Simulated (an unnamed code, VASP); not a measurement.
# One calculation of Ni, two programs

INCAR

```
SYSTEM = Ni
ALGO = Normal ; EDIFF = 1E-7
ENCUT = 520 ; GGA = PS
ISIF = 2 ; ISMEAR = -1
LASPH = .TRUE. ; LCHARG = .FALSE.
LREAL = .FALSE. ; LWAVE = .FALSE.
NBANDS = 17 ; NELM = 60
PREC = Accurate ; SIGMA = 0.1
```

The input KPOINTS:

```
k-points
0
G
  17 17 16
  0 0 0
```

The input POSCAR:

```
Ni
1.0
   -2.9752820344      2.9756751964      1.2286685719
    2.9756751964     -2.9752820344      1.2286685719
    1.5494452665      1.5494452665     -1.2279484950
Ni
2
Direct
    0.0000237669      0.9999762331      1.0000000000
    0.7499762331      0.2500237669      0.5000000000
```

Input for the unnamed code:

```yaml
crystal:
  lattice:
    - [-2.9752820344, 2.9756751964, 1.2286685719]
    - [2.9756751964, -2.9752820344, 1.2286685719]
    - [1.5494452665, 1.5494452665, -1.227948495]
  atoms:
    - { symbol: Ni, position: [2.37669e-05, 0.9999762331, 1.0] }
    - { symbol: Ni, position: [0.7499762331, 0.2500237669, 0.5] }
hamiltonian:
  xc: pbesol
  pseudopotentials:
    kind: paw
    paw:
      Ni: "pseudopotentials/Ni.paw"
basis:
  ecutwfc: 420
  fft_grid_basis: typed
kpoints:
  mp_grid: { grid: [17, 17, 16], shift: [0, 0, 0] }
magnetization:
  spin_polarized: false
scf:
  occupations: { method: fermi_dirac, width: 0.1 }
  lower_state_search: "off"
output:
  stress: true
```

Alike in both runs: task single point; functional PBEsol; k mesh 17 × 17 × 16; occupations fermi-dirac, width 0.1 eV; no spin polarisation.

|  | VASP | unnamed code |
| --- | --- | --- |
| version | VASP 6.6.1 | unnamed code |
| potentials or method | VASP PAW PBE potentials, release 64 (Ni) | plane waves (420 eV) with PAW, scalar-relativistic |
| plane-wave cutoff (eV) | 520 | 420 |
| valence electrons in the cell | 20 | 36 |

The unnamed code gave:

- pressure (GPa): -14.3
- traceless stress, the component that is largest in VASP (GPa): 0.42

**Question.** Estimate VASP's values.

**Answer.** Pressure (GPa): -14.1; traceless stress, the component that is largest in VASP (GPa): 0.39.

VASP's potentials were made for PBE, not for PBEsol, and the unnamed code warns of the same on its side. The functional is the same, so the differences come from potentials, cutoffs and numerics. VASP's potentials hold 20 valence electrons a cell and the unnamed code's 36, so a difference there can come from the potentials and not from the codes.

Time and hardware:

|  | unnamed code | VASP |
| --- | --- | --- |
| wall time | 19 s | not given |
| run on | 2 threads | 1 core |
| processor | Intel Xeon Platinum 8375C (Ice Lake) | Intel Xeon 6975P-C (Granite Rapids) |
| launch command | not recorded | `mpirun -np 1 vasp_std > vasp.out` |

Each time is that of a single run on a shared host, so it is rough. A run may also have computed things that aren't shown. The unnamed code was a development build. These times show the scale of the cost.
